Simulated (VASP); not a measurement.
# Si31Ni17 (P-42m) in VASP: single point with PBEsol

Aim: the single point of Si31Ni17 with PBEsol.

All numbers are computed with VASP 6.6.1; they aren't measurements. Logs are shortened: lines on timing, memory, paths and dates and some standing lists are left out, and cuts for length are marked.

**1. The cell of the first run**

Symmetry: P-42m, No. 111, tetragonal system. The conventional cell has a = 10.742 Å, b = 10.742 Å, c = 5.371 Å, α = 90.00°, β = 90.00°, γ = 90.00°. Ni (site symmetry m) has 8 Si at 2.31 to 2.34 Å within 3.1 Å. Within 3.1 Å of Ni (site symmetry 1) lie 8 Si at 2.31 to 2.42 Å. Within 2.9 Å of Ni (site symmetry m) lie 7 Si at 2.23 to 2.36 Å and 1 Ni at 2.48 Å. Within 3.3 Å of Ni (site symmetry -42m) lie 4 Ni at 2.48 Å and 6 Si at 2.51 to 2.69 Å. Si (site symmetry -42m) has 4 Ni at 2.31 Å and 6 Si at 2.69 to 2.70 Å within 3.1 Å. Si (site symmetry 222) has 4 Ni at 2.34 Å and 6 Si at 2.67 to 2.69 Å within 3.1 Å. Si (site symmetry -42m) has 6 Ni at 2.36 to 2.69 Å and 4 Si at 2.70 Å within 3.1 Å. Within 3.0 Å of Si (site symmetry m) lie 4 Ni at 2.29 to 2.33 Å and 6 Si at 2.66 to 2.71 Å.

**2. Single point, PBEsol**

INCAR

```
PREC     = Accurate       # precision mode
ENCUT    = 520            # plane-wave cutoff, eV
EDIFF    = 1E-6           # SCF threshold, eV
ISMEAR   = 1              # smearing method
SIGMA    = 0.1            # smearing width, eV
LREAL    = Auto         
LASPH    = T              # aspherical terms in the spheres
NELM     = 80             # most SCF steps
ALGO     = Normal         # electronic algorithm
ISIF     = 2              # what is computed and relaxed
LWAVE    = F              # write WAVECAR
LCHARG   = F              # write CHGCAR
GGA      = PS             # functional
NBANDS   = 177            # bands
LUSENCCL = F
```

KPOINTS

```
regular mesh
0
Gamma
  4 4 6
```

POSCAR

```
Si31Ni17
1.0
   10.7417769069      0.0000000000      0.0000000000
    0.0000000000     10.7417769069      0.0000000000
    0.0000000000      0.0000000000      5.3708884535
Ni Si
17 31
Direct
    0.0011671081      0.0011671081      0.0009092845
    0.0002698185      0.5003604626     -0.0043325381
    0.5003604626      0.0002698185     -0.0043325381
    0.4927706847      0.4927706847      0.0199303850
    0.0011671081      0.2488328919      0.4990907155
    0.0002698185      0.7496395374      0.5043325381
    0.5003604626      0.2497301815      0.5043325381
    0.4927706847      0.7572293153      0.4800696150
    0.2488328919      0.0011671081      0.4990907155
    0.2497301815      0.5003604626      0.5043325381
    0.7496395374      0.0002698185      0.5043325381
    0.7572293153      0.4927706847      0.4800696150
    0.2488328919      0.2488328919      0.0009092845
    0.2497301815      0.7496395374     -0.0043325381
    0.7496395374      0.2497301815     -0.0043325381
    0.7572293153      0.7572293153      0.0199303850
    0.6250000000      0.6250000000      0.7500000000
    0.1250000000      0.1250000000      0.2500000000
    0.1250000000      0.6250000000      0.2500000000
    0.6250000000      0.1250000000      0.2500000000
    0.6250000000      0.6250000000      0.2500000000
    0.3750116843      0.3750116843      0.7534751730
    0.3750116843      0.8749883157      0.7465248270
    0.8749883157      0.3750116843      0.7465248270
    0.8749883157      0.8749883157      0.7534751730
    0.1250000000      0.3753451114      0.7500000000
    0.1250000000      0.8746548886      0.7500000000
    0.6250000000      0.3910513836      0.7500000000
    0.6250000000      0.8589486164      0.7500000000
    0.3760168820      0.1250000000      0.2500000000
    0.3732878807      0.6250000000      0.2500000000
    0.8739831180      0.1250000000      0.2500000000
    0.8767121193      0.6250000000      0.2500000000
    0.3753451114      0.1250000000      0.7500000000
    0.3910513836      0.6250000000      0.7500000000
    0.8746548886      0.1250000000      0.7500000000
    0.8589486164      0.6250000000      0.7500000000
    0.1250000000      0.3760168820      0.2500000000
    0.1250000000      0.8739831180      0.2500000000
    0.6250000000      0.3732878807      0.2500000000
    0.6250000000      0.8767121193      0.2500000000
    0.3728585955      0.3728585955      0.2584466508
    0.3728585955      0.8771414045      0.2415533492
    0.8771414045      0.3728585955      0.2415533492
    0.8771414045      0.8771414045      0.2584466508
    0.1250000000      0.1250000000      0.7500000000
    0.1250000000      0.6250000000      0.7500000000
    0.6250000000      0.1250000000      0.7500000000
```

Potentials or basis: VASP PAW PBE potentials, release 64 (Ni, Si).

Launch:

```
$ cat potpaw_PBE.64/Ni/POTCAR potpaw_PBE.64/Si/POTCAR > POTCAR
$ mpirun -np 1 vasp_std > vasp.out
```

OUTCAR:

```text
PREC = Accurate
   ENCUT = 520
   EDIFF = 1E-6
   ISMEAR = 1
   LREAL = Auto
   LASPH = T
   NELM = 80
   ISIF = 2
   GGA = PS

 ion  position               nearest neighbor table
   1  0.001  0.001  0.001-  18 2.31  46 2.31  39 2.33  32 2.33  27 2.33  36 2.33  25 2.33  45 2.34

   2  0.000  0.500  0.996-  47 2.31  26 2.31  44 2.32  24 2.33  33 2.33  38 2.33  19 2.34  37 2.42

   3  0.500  0.000  0.996-  48 2.31  34 2.31  43 2.32  23 2.33  41 2.33  30 2.33  20 2.34  29 2.42
[... 77 lines left out ...]
  42  0.373  0.373  0.258-   4 2.23   7 2.32  10 2.32  13 2.34  22 2.66  30 2.66  38 2.66  31 2.71
                            40 2.71  22 2.71
  43  0.373  0.877  0.242-   8 2.23   3 2.32  14 2.32   9 2.34  23 2.66  30 2.66  39 2.66  31 2.71
                            41 2.71  23 2.71
  44  0.877  0.373  0.242-  12 2.23   2 2.32  15 2.32   5 2.34  24 2.66  32 2.66  38 2.66  33 2.71
                            40 2.71  24 2.71
  45  0.877  0.877  0.258-  16 2.23  11 2.32   6 2.32   1 2.34  25 2.66  32 2.66  39 2.66  33 2.71
                            41 2.71  25 2.71
  46  0.125  0.125  0.750-   1 2.31   5 2.31   9 2.31  13 2.31  18 2.69  18 2.69  27 2.69  34 2.69
                            36 2.69  26 2.69
  47  0.125  0.625  0.750-   2 2.31   6 2.31  10 2.31  14 2.31  26 2.68  27 2.68  19 2.69  19 2.69
                            37 2.86  35 2.86
  48  0.625  0.125  0.750-   3 2.31   7 2.31  11 2.31  15 2.31  34 2.68  36 2.68  20 2.69  20 2.69
                            29 2.86  28 2.86

  LATTYP: Found a simple tetragonal cell.
 ALAT       =    10.7417769069
 C/A-ratio  =     0.5000000000

  Lattice vectors:

 A1 = (  10.7417769069,   0.0000000000,   0.0000000000)
 A2 = (   0.0000000000,  10.7417769069,   0.0000000000)
 A3 = (   0.0000000000,   0.0000000000,   5.3708884535)

Analysis of symmetry for initial positions (statically):
=====================================================================
 Subroutine PRICEL returns:
 Original cell was already a primitive cell.

 Routine SETGRP: Setting up the symmetry group for a
 simple tetragonal supercell.

 Subroutine GETGRP returns: Found  8 space group operations
 (whereof  2 operations were pure point group operations)
 out of a pool of 16 trial point group operations.

The static configuration has the point symmetry C_1h.
 The point group associated with its full space group is D_2d.

Analysis of symmetry for dynamics (positions and initial velocities):
=====================================================================
 Subroutine PRICEL returns:
[... 207 lines left out ...]
   ISIF   =      2    stress and relaxation
   ISYM   =      2    0-nonsym 1-usesym 2-fastsym
   POTIM  = 0.5000    time-step for ionic-motion
   TEBEG  =    0.0;   TEEND  =   0.0 temperature during run
   PSTRESS=    0.0 pullay stress
   NELECT =     294.0000    total number of electrons
   NUPDOWN=      -1.0000    fix difference up-down
   EMIN   =  10.00;   EMAX   =-10.00  energy-range for DOS
   EFERMI =   0.00;   METHOD = LEGACY
   ISMEAR =     1;   SIGMA  =   0.10  broadening in eV -4-tet -1-fermi 0-gaus
   EFERMI_NEDOS =   21; number of points for ismear=-14 and -15
   IALGO  =     38    algorithm
   IMIX   =      4    mixing-type and parameters
     AMIX     =   0.40;   BMIX     =  1.00
     AMIX_MAG =   1.60;   BMIX_MAG =  1.00
  volume/ion in A,a.u.               =      12.91        87.13
  Fermi-wavevector in a.u.,A,eV,Ry     =   1.276805  2.412811 22.180630  1.630230
  Thomas-Fermi vector in A             =   2.409440
   LORBIT       =      0    0 simple, 1 ext, 2 COOP (PROOUT), +10 PAW based schemes
   GGA     = PS    functional components
   LHFCALC =     F    Hartree Fock is set to
   AEXX    =    0.0000 exact exchange contribution
   IVDW    =     0    specifies the selected vdW correction
   LEPSILON=     F    determine dielectric tensor
   LRPA    =     F    only Hartree local field effects (RPA)
 non-spin polarized calculation
 Methfessel and Paxton  Order N= 1 SIGMA  =   0.10
  energy-cutoff  :      520.00
  volume of cell :      619.72
 maximum number of plane-waves:     16756
 NGX is ok and might be reduce to    80

 number of electron     293.9999930 magnetization

 Free energy of the ion-electron system (eV)
  ---------------------------------------------------
  ext. energy  EPLUGINS =         0.00000000
  ---------------------------------------------------
  free energy    TOTEN  =      -304.54789709 eV

  energy without entropy =     -304.54603129  energy(sigma->0) =     -304.54727516

 E-fermi :  10.4220     XC(G=0): -11.8076

 val. band max:       10.4162192716   @ k =   0.5000   0.5000   0.3333
 cond. band min:      10.4264955175   @ k =   0.5000   0.5000   0.1667
 fundamental gap:      0.0102762459
 Fermi energy:        10.4219997667

 k-point     1 :       0.0000    0.0000    0.0000
  band No.  band energies     occupation
      1      -3.4432      2.00000
      2      -2.2615      2.00000
      3      -2.2615      2.00000
      4      -2.1996      2.00000
      5      -1.9942      2.00000
      6      -1.1147      2.00000
[... 3877 lines left out ...]
    158      11.7871     -0.00000
    159      11.7967     -0.00000
 [bands above 159 left out]

------------------------ aborting loop because EDIFF is reached ----------------------------------------

  FORCE on cell =-STRESS in cart. coord.  units (eV):
  Direction    XX          YY          ZZ          XY          YZ          ZX
  --------------------------------------------------------------------------------------
  -------------------------------------------------------------------------------------
  Total        0.1245315      0.1245315      1.8735659      0.0000000     -0.0000000      0.0000000
  in kB        0.3219522      0.3219522      4.8437439      0.0000000     -0.0000000      0.0000000
  external PRESSURE =       1.8292161 kB  Pullay stress =       0.0000000 kB

 VOLUME and BASIS-vectors are now :
 -----------------------------------------------------------------------------
  energy-cutoff  :      520.00
  volume of cell :      619.72
      direct lattice vectors                 reciprocal lattice vectors
    10.741776907  0.000000000  0.000000000     0.093094467  0.000000000  0.000000000
     0.000000000 10.741776907  0.000000000     0.000000000  0.093094467  0.000000000
     0.000000000  0.000000000  5.370888454     0.000000000  0.000000000  0.186188935

 POSITION                                       TOTAL-FORCE (eV/Angst)
 -----------------------------------------------------------------------------------
      0.01254      0.01254      0.00488        -0.002963     -0.002963     -0.001871
      0.00290      5.37476      5.34762        -0.005452      0.015343     -0.004601
      5.37476      0.00290      5.34762         0.015343     -0.005452     -0.004601
      5.29323      5.29323      0.10704         0.006202      0.006202     -0.011588
      0.01254      2.67291      2.68056        -0.002963      0.002963      0.001871
      0.00290      8.05246      2.70871        -0.005452     -0.015343      0.004601
[... 40 lines left out ...]
      1.34272      6.71361      4.02817        -0.000000     -0.000000      0.000000
      6.71361      1.34272      4.02817        -0.000000     -0.000000      0.000000
 -----------------------------------------------------------------------------------
    total drift:                                0.000000      0.000000     -0.000000

  FREE ENERGIE OF THE ION-ELECTRON SYSTEM (eV)
  ---------------------------------------------------
  free  energy   TOTEN  =      -304.5478970897 eV

  energy  without entropy=     -304.5460312913  energy(sigma->0) =     -304.54727516
```

Run time: 15 min. Hardware: 1 × NVIDIA H100 80GB with 1 thread of AMD EPYC 7R13 (Zen 3), shared host; peak memory 2.5 GiB.

What came out:

* Free energy: -304.5479 eV
* Pressure: 0.2 GPa
* Largest force: 0.017 eV/Å
* Band gap on the k mesh: zero (bands 147 and 148 overlap by 0.77 eV)

Forces on the atoms (eV/Å):
```
Ni  -0.003 -0.003 -0.002
Ni  -0.005  0.015 -0.005
Ni   0.015 -0.005 -0.005
Ni   0.006  0.006 -0.012
Ni  -0.003  0.003  0.002
Ni  -0.005 -0.015  0.005
Ni   0.015  0.005  0.005
Ni   0.006 -0.006  0.012
Ni   0.003 -0.003  0.002
Ni   0.005  0.015  0.005
Ni  -0.015 -0.005  0.005
Ni  -0.006  0.006  0.012
Ni   0.003  0.003 -0.002
Ni   0.005 -0.015 -0.005
Ni  -0.015  0.005 -0.005
Ni  -0.006 -0.006 -0.012
Ni   0.000  0.000  0.000
Si   0.000  0.000  0.000
Si   0.000  0.000  0.000
Si   0.000  0.000  0.000
Si   0.000  0.000  0.000
Si  -0.003 -0.003 -0.009
Si  -0.003  0.003  0.009
Si   0.003 -0.003  0.009
Si   0.003  0.003 -0.009
Si   0.000 -0.008  0.000
Si   0.000  0.008  0.000
Si   0.000 -0.016  0.000
Si   0.000  0.016  0.000
Si  -0.012  0.000  0.000
Si   0.000  0.000  0.000
Si   0.012  0.000  0.000
Si   0.000  0.000  0.000
Si  -0.008  0.000  0.000
Si  -0.016  0.000  0.000
Si   0.008  0.000  0.000
Si   0.016  0.000  0.000
Si   0.000 -0.012  0.000
Si   0.000  0.012  0.000
Si   0.000  0.000  0.000
Si   0.000  0.000  0.000
Si  -0.007 -0.007  0.002
Si  -0.007  0.007 -0.002
Si   0.007 -0.007 -0.002
Si   0.007  0.007  0.002
Si   0.000  0.000  0.000
Si   0.000  0.000  0.000
Si   0.000  0.000  0.000
```

Caveat: the PAW data sets were made with another functional, which shifts forces and pressure a little. Spin polarisation is off, so any magnetic state and its effect on volume and gap are missing.
